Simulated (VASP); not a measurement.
**MgZn15O16: relaxation of volume and atoms at fixed shape with PBEsol**

The system is MgZn15O16.

```
O Zn Mg
1.0
     0.00000    8.52416    8.52416
     8.52416    0.00000    8.52416
     8.52416    8.52416    0.00000
O Zn Mg
64 60 4
Direct
  0.37315 0.12684 0.12422
  0.87531 0.12486 0.12532
  0.12600 0.37408 0.37517
  0.37756 0.62389 0.12396
  0.37561 0.12154 0.62565
  0.62375 0.37715 0.37552
  0.87514 0.62423 0.12458
  0.87593 0.12480 0.62668
  0.12594 0.87428 0.37432
  0.12326 0.37656 0.87412
  0.37766 0.62228 0.62603
  0.62648 0.87599 0.37516
  0.62230 0.37828 0.87595
  0.87402 0.62435 0.62538
  0.12358 0.87368 0.88018
  0.62332 0.87906 0.87315
  0.12677 0.37737 0.11956
  0.37551 0.12492 0.37604
  0.62645 0.37731 0.12566
  0.87443 0.12628 0.37579
  0.12245 0.87549 0.12505
  0.12422 0.37623 0.62481
  0.37445 0.62169 0.37771
  0.62660 0.87801 0.12149
  0.37459 0.12606 0.87497
  0.62489 0.37458 0.62506
  0.87445 0.62439 0.37543
  0.87736 0.12425 0.87213
  0.12411 0.87478 0.62893
  0.37714 0.62434 0.87659
  0.62906 0.87687 0.61926
  0.87555 0.62452 0.87357
  0.12783 0.11919 0.37584
  0.37463 0.37608 0.12287
  0.62832 0.12374 0.37474
  0.87792 0.37474 0.12311
  0.12738 0.62625 0.37327
  0.37467 0.87812 0.12288
  0.12775 0.12348 0.87443
  0.37495 0.37441 0.62938
  0.62399 0.62553 0.37537
  0.87293 0.87617 0.12427
  0.62377 0.12656 0.87680
  0.87644 0.37535 0.62330
  0.12606 0.62785 0.87027
  0.37506 0.87614 0.62313
  0.62427 0.62078 0.87289
  0.87473 0.87120 0.62728
  0.12322 0.12565 0.12553
  0.62153 0.13072 0.12602
  0.12158 0.62631 0.12656
  0.12362 0.12479 0.62142
  0.37651 0.37393 0.37786
  0.62402 0.62268 0.12648
  0.62748 0.12411 0.62666
  0.87402 0.37488 0.37586
  0.12418 0.62561 0.62404
  0.37437 0.87517 0.37580
  0.37487 0.37422 0.87404
  0.62555 0.62698 0.62374
  0.87594 0.87252 0.37497
  0.87602 0.37278 0.87447
  0.37568 0.87461 0.87711
  0.87235 0.87819 0.87512
  0.00401 0.99730 0.00111
  0.50070 0.99825 0.00185
  0.99900 0.49642 0.00057
  0.99879 0.00272 0.49857
  0.25129 0.25118 0.24780
  0.50133 0.49821 0.99923
  0.50124 0.99514 0.50248
  0.74907 0.24978 0.25437
  0.25173 0.75020 0.25143
  0.49921 0.49880 0.49687
  0.74748 0.75166 0.24984
  0.74974 0.25016 0.74765
  0.25196 0.74921 0.74628
  0.74700 0.75356 0.74967
  0.99670 0.00192 0.25362
  0.25105 0.25039 0.00213
  0.49894 0.00433 0.25039
  0.75182 0.25096 0.99957
  0.99906 0.49663 0.25293
  0.25168 0.75140 0.99838
  0.00425 0.99930 0.74534
  0.50048 0.50371 0.25032
  0.74571 0.74975 0.00613
  0.50073 0.99926 0.75129
  0.00111 0.50093 0.74865
  0.25071 0.75132 0.49821
  0.50150 0.50054 0.74587
  0.74892 0.75336 0.49880
  0.99924 0.24878 0.00267
  0.25174 0.00064 0.24728
  0.50076 0.25346 0.99646
  0.74987 0.00125 0.25019
  0.00108 0.74538 0.00197
  0.00108 0.24925 0.49540
  0.25155 0.49860 0.25190
  0.49771 0.74736 0.00367
  0.24914 0.00216 0.75201
  0.49872 0.25315 0.49946
  0.74941 0.50112 0.24986
  0.74897 0.00036 0.75215
  0.00303 0.74686 0.50199
  0.25139 0.50034 0.74995
  0.50108 0.75087 0.49623
  0.74807 0.50317 0.75280
  0.25095 0.99949 0.99830
  0.74828 0.00081 0.00061
  0.99849 0.25299 0.25350
  0.24766 0.50175 0.99740
  0.24998 0.00256 0.50154
  0.49792 0.25317 0.24906
  0.75005 0.49896 0.00163
  0.75063 0.99699 0.50261
  0.99977 0.74608 0.25444
  0.99725 0.25139 0.75096
  0.25149 0.50476 0.49614
  0.49996 0.74931 0.25030
  0.50082 0.24912 0.75254
  0.74809 0.50101 0.50225
  0.00043 0.75136 0.74878
  0.49894 0.75146 0.74925
  0.00356 0.49688 0.50317
  0.24677 0.25133 0.75499
  0.25103 0.24885 0.50088
  0.74891 0.25151 0.49892
```

* Program: VASP 6.6.1
* Task: relaxation of volume and atoms at fixed shape
* Functional: PBEsol
* Potentials or basis: VASP PAW PBE potentials, release 64 (O, Zn, Mg)
* Cutoff: 700 eV
* k mesh: 1 × 1 × 1, shifted
* Occupations: fermi-dirac, width 0.05 eV
* Spin: no spin polarisation
* Dipole correction: no
* Further INCAR settings: LREAL = Auto; ALGO = Normal; EDIFF = 1e-07; ISYM = -1; IBRION = 2; EDIFFG = -0.03; NSW = 100; ISIF = 8

- Relaxed volume: 9.73 Å³/atom
- Relaxed cell: a = 12.075 Å, b = 12.075 Å, c = 12.075 Å, α = 60.00°, β = 60.00°, γ = 60.00°
- Space group after relaxing (to 0.1 Å): C2 (No. 5)
- Energy gained by relaxing: 6.1 meV/atom
- Ionic steps: 13
- Pressure after relaxing: -0.1 GPa
- Largest force after relaxing: 0.024 eV/Å
- Band gap on the k mesh: 2.33 eV

Forces in eV/Å, atoms in the order of the input:
```
O   -0.010  0.003 -0.013
O    0.005 -0.002  0.006
O    0.004 -0.006  0.006
O    0.000  0.001 -0.001
O   -0.004 -0.001  0.023
O   -0.009 -0.001  0.000
O    0.004  0.005  0.008
O    0.001 -0.010 -0.005
O    0.000 -0.001  0.008
O   -0.001  0.006  0.008
O    0.003  0.004 -0.001
O   -0.005  0.001 -0.012
O    0.004  0.000 -0.013
O    0.001 -0.007  0.001
O   -0.002 -0.002  0.001
O   -0.008  0.006 -0.006
O    0.001  0.002 -0.003
O   -0.007 -0.006 -0.001
O   -0.007  0.001 -0.004
O   -0.004  0.000  0.003
O    0.012  0.000 -0.001
O    0.006  0.003  0.007
O    0.001  0.008 -0.002
O   -0.009  0.005 -0.009
O   -0.008 -0.003  0.009
O    0.002 -0.006 -0.001
O    0.001  0.000 -0.001
O    0.007 -0.004 -0.001
O   -0.011 -0.001 -0.010
O    0.002  0.005 -0.002
O    0.004 -0.001 -0.002
O    0.006  0.004  0.006
O   -0.010  0.007 -0.009
O   -0.002  0.001 -0.002
O    0.003 -0.014 -0.003
O    0.000  0.002  0.005
O    0.002 -0.009  0.004
O    0.005  0.003 -0.001
O    0.004  0.002  0.007
O   -0.003  0.005  0.005
O    0.011  0.001 -0.015
O    0.001  0.000  0.007
O   -0.002 -0.006 -0.006
O    0.004 -0.011 -0.004
O    0.000  0.004 -0.002
O   -0.012  0.003 -0.011
O    0.006  0.007  0.009
O    0.002  0.000  0.011
O    0.001  0.008  0.000
O   -0.009  0.009 -0.016
O   -0.001  0.008  0.004
O    0.000 -0.003  0.004
O   -0.003  0.000 -0.002
O   -0.003  0.001  0.000
O   -0.005 -0.012  0.011
O    0.008 -0.010 -0.001
O   -0.001  0.001  0.001
O   -0.004 -0.002 -0.006
O   -0.001  0.000 -0.003
O   -0.011  0.010 -0.010
O    0.004 -0.001  0.011
O    0.009 -0.007  0.003
O    0.002  0.003  0.006
O   -0.007 -0.001  0.004
Zn   0.003 -0.006  0.004
Zn  -0.006  0.010 -0.001
Zn  -0.001  0.003 -0.001
Zn   0.001 -0.005 -0.005
Zn  -0.003 -0.002 -0.006
Zn   0.003  0.000 -0.006
Zn   0.004  0.001  0.002
Zn  -0.001  0.002  0.001
Zn   0.005 -0.008  0.016
Zn   0.003 -0.001  0.008
Zn   0.003 -0.007 -0.003
Zn   0.003 -0.001 -0.002
Zn  -0.003  0.008  0.007
Zn   0.013  0.004 -0.006
Zn   0.002  0.002 -0.003
Zn   0.001  0.007 -0.003
Zn  -0.009  0.004 -0.012
Zn  -0.004  0.003 -0.009
Zn   0.003  0.005  0.004
Zn  -0.004 -0.008  0.010
Zn   0.005 -0.002  0.002
Zn  -0.009 -0.008  0.004
Zn  -0.006  0.001 -0.003
Zn  -0.005 -0.002 -0.002
Zn   0.004  0.002 -0.001
Zn   0.004 -0.002  0.002
Zn   0.008 -0.001 -0.002
Zn   0.004  0.001 -0.004
Zn   0.004  0.002  0.001
Zn   0.000  0.002 -0.002
Zn  -0.007  0.006 -0.004
Zn  -0.004 -0.007  0.005
Zn  -0.002  0.007  0.001
Zn   0.007 -0.008  0.006
Zn   0.000 -0.005  0.005
Zn  -0.007  0.000  0.007
Zn   0.008 -0.002  0.005
Zn  -0.001 -0.011 -0.005
Zn   0.002  0.002  0.003
Zn  -0.001  0.002  0.000
Zn   0.008 -0.005  0.001
Zn   0.007  0.003 -0.002
Zn  -0.001  0.000 -0.011
Zn   0.005  0.008 -0.009
Zn  -0.002 -0.005 -0.001
Zn  -0.010  0.004  0.005
Zn   0.011  0.000  0.002
Zn  -0.003  0.003  0.010
Zn   0.000  0.009 -0.006
Zn  -0.010 -0.003 -0.007
Zn  -0.002 -0.004  0.009
Zn   0.000 -0.008  0.003
Zn  -0.006  0.005 -0.002
Zn   0.001 -0.002 -0.003
Zn   0.005 -0.009 -0.009
Zn  -0.001  0.005  0.003
Zn  -0.008  0.001  0.001
Zn   0.006  0.007 -0.002
Zn   0.003  0.002  0.005
Zn   0.003  0.002 -0.002
Mg   0.005  0.001  0.003
Mg  -0.005 -0.005  0.001
Mg   0.010 -0.003 -0.003
Mg   0.000  0.000  0.004
```

Stress tensor (GPa, compression positive):
```
-0.07 -0.25 -0.25
-0.25 -0.07 -0.25
-0.25 -0.25 -0.08
```

The path:
```
step  energy change (eV)  largest force (eV/Å)  pressure (GPa)  volume (Å³)
   1              0.0000                0.8610            1.24      1238.75
   2             -0.5744                0.2893           -1.02      1252.25
   3             -0.5822                0.2867           -1.28      1253.96
   4             -0.7157                0.2022            0.36      1242.55
   5             -0.7171                0.1941            0.61      1240.96
   6             -0.7608                0.1067            0.06      1244.34
   7             -0.7631                0.1239           -0.07      1245.19
   8             -0.7759                0.0563           -0.05      1245.04
   9             -0.7774                0.0593           -0.04      1244.96
  10             -0.7811                0.0410            0.05      1244.36
  11             -0.7812                0.0408            0.14      1243.71
  12             -0.7817                0.0338            0.09      1243.99
  13             -0.7836                0.0236           -0.07      1245.02
```

Final structure:
```
O Zn Mg
1.0
     0.00000    8.53852    8.53852
     8.53852    0.00000    8.53852
     8.53852    8.53852    0.00000
O Zn Mg
64 60 4
Cartesian
  2.1455 4.2674 4.2764
  2.1378 8.5438 8.5384
  6.4289 4.2989 4.2727
  6.4070 4.2726 8.5366
  6.4309 8.5209 4.2693
  6.4124 8.5638 8.5398
  6.4031 8.5408 12.8064
  6.4049 12.7918 8.5429
  10.6770 4.2714 8.5380
  10.6541 8.5336 4.2670
  10.6704 8.5375 8.5420
  10.6800 8.5390 12.8162
  10.6734 12.8055 8.5475
  10.6507 12.8128 12.8067
  14.9459 8.5383 8.5414
  14.9474 12.8039 12.8112
  4.2735 2.1344 4.2718
  4.2940 6.4092 4.2773
  4.2769 6.4075 8.5432
  4.2947 10.6794 8.5396
  8.5418 2.1379 8.5378
  8.5112 6.4060 4.2678
  8.5391 6.4060 8.5362
  8.5496 6.4012 12.8140
  8.5438 10.6518 4.2688
  8.5197 10.6741 8.5423
  8.5387 10.6990 12.8095
  8.5377 14.9439 8.5448
  12.8118 6.4045 8.5438
  12.8062 10.6694 8.5404
  12.8114 10.6749 12.8128
  12.8040 14.9412 12.8051
  4.2717 4.2705 2.1424
  4.2734 4.2670 6.4096
  4.2738 8.5470 6.4080
  4.2712 8.5397 10.6734
  8.5391 4.2732 6.3833
  8.5442 4.2687 10.6727
  8.5433 8.5430 2.1535
  8.5428 8.5377 6.3817
  8.5406 8.5385 10.6806
  8.5426 8.5393 14.9436
  8.5464 12.8086 6.4107
  8.5419 12.8128 10.6965
  12.8068 8.5345 6.4046
  12.8113 8.5401 10.6781
  12.8074 12.8055 10.6751
  12.8067 12.8124 14.9394
  2.1413 2.1361 2.1339
  2.1451 6.4027 6.4157
  6.4052 2.1324 6.4006
  6.4017 6.4072 2.1547
  6.4011 6.4100 6.3892
  6.4093 6.4035 10.6725
  6.4107 10.6795 6.4257
  6.4025 10.6779 10.6552
  10.6744 6.4048 6.4068
  10.6788 6.4047 10.6785
  10.6760 10.6714 6.4092
  10.6749 10.6684 10.6785
  10.6764 10.6778 14.9436
  10.6747 14.9459 10.6704
  14.9433 10.6756 10.6752
  14.9457 14.9419 14.9459
  8.5396 8.5418 0.0135
  8.5445 12.7943 4.2721
  12.7967 8.5350 4.2701
  12.8086 4.2741 8.5410
  4.2868 4.2691 4.2758
  12.8112 12.8060 8.5433
  4.2856 8.5429 4.2723
  4.2724 8.5412 8.5406
  8.5392 4.2714 8.5223
  8.5418 8.5388 8.5267
  8.5397 8.5510 12.8117
  8.5410 12.8116 8.5573
  12.8097 8.5382 8.5395
  12.7954 12.8099 12.8085
  2.1516 10.6761 8.5393
  2.1398 2.1358 4.2717
  2.1534 6.4029 4.2783
  10.6763 14.9432 8.5436
  6.4046 10.6853 12.7941
  6.4050 2.1363 8.5373
  6.4049 6.3927 0.0148
  6.4085 6.4215 8.5275
  6.4111 6.4026 12.8098
  6.4081 10.6644 4.2839
  10.6591 6.4044 4.2693
  10.6743 6.4051 8.5416
  10.6601 10.6721 8.5436
  10.6747 10.6714 12.8115
  2.1379 8.5399 10.6709
  2.1364 4.2705 2.1394
  10.6785 12.8064 6.4100
  2.1376 8.5410 6.4060
  6.4075 8.5359 14.9419
  6.4037 4.2739 2.1363
  6.4050 4.2691 6.4068
  6.4088 4.2701 10.6744
  14.9429 8.5439 10.6701
  6.4072 8.5459 6.4060
  6.4072 8.5366 10.6776
  14.9476 12.8130 14.9411
  10.6738 4.2722 6.4058
  10.6764 8.5376 6.4073
  10.6747 8.5367 10.6814
  10.6754 12.8065 10.6760
  8.5407 2.1402 10.6705
  0.0059 6.4035 6.4044
  4.2692 2.1356 2.1361
  12.8121 10.6699 6.4067
  4.2688 6.4047 2.1381
  4.2727 6.4067 6.4131
  4.2742 6.4038 10.6749
  12.8100 10.6801 14.9436
  8.5397 10.6709 14.9449
  8.5388 6.4082 2.1365
  8.5382 6.4072 6.4048
  8.5422 6.4025 10.6800
  8.5452 10.6784 6.4058
  8.5398 10.6697 10.6771
  12.8103 14.9425 14.9411
  12.8098 10.6729 10.6739
  8.5412 4.2795 4.2701
  8.5460 8.5344 4.2677
  6.3958 6.4094 4.2722
  6.4071 10.6779 8.5407
```

Levels at points of the mesh, in eV from the valence-band top:
```csv
k point,band 553,band 554,band 555,band 556,band 557,band 558,band 559,band 560
"(0.50, 0.50, 0.50)",-0.03,-0.02,-0.01,0.00,2.33,2.37,4.19,4.21
```

It took 120 min on 8 MPI ranks on Intel(R) Xeon(R) 6975P-C (Granite Rapids), on a shared host, peak memory 0.79 GiB a rank.

Caveat: the PAW data sets were made with another functional, which shifts forces and pressure a little; a shifted mesh leaves out Γ, where band edges can lie. A k mesh can miss the band edges.
